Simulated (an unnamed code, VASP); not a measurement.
One calculation of CaSe, two programs

```
Ca Se
1.0
     3.63478    0.00000    0.00000
     0.00000    3.63478    0.00000
     0.00000    0.00000    3.63478
Ca Se
1 1
Cartesian
  0.0000 0.0000 0.0000
  1.8174 1.8174 1.8174
```

Alike in both runs: task single point; functional PBE-based screened hybrid with a share of 0.15 of exact exchange and HFSCREEN = 0.5; k mesh 4 × 4 × 4; no spin polarisation.

|  | VASP | unnamed code |
| --- | --- | --- |
| version | VASP 6.6.1 | unnamed code |
| potentials or method | VASP PAW PBE potentials, release 64 (Ca_sv, Se) | plane waves |
| plane-wave cutoff (eV) | 520 | 420 |
| occupations | gaussian, width 0.01 eV | fixed |
| valence electrons in the cell | 16 | 26 |

The unnamed code gave:

- gap on the k mesh at the Fermi level (eV): 0.95
- pressure (GPa): 0.8

Task: Which values does VASP return?

Result: gap on the k mesh at the Fermi level (eV): 0.96; pressure (GPa): 0.9.

VASP's potentials were made for PBE, not for PBE-based screened hybrid. VASP's potentials hold 16 valence electrons a cell and the unnamed code's 26, so a difference there can come from the potentials and not from the codes. The unnamed code's warnings: stress exchange threshold loose, stress scf threshold loose.

The k mesh is coarse, so the values compare programs but aren't converged.

Run times:

- unnamed code: 13 s of wall time on 4 threads (processor not recorded), started by `dft run input.yaml --threads 4 --pin off --max-ram 3686MiB --backend cpu --events-out ev --progress --plain --runs-dir out`.

Each time is that of a single run on a host shared with other jobs, which can slow it. A time includes anything else that the run computed. The unnamed code was a development build.
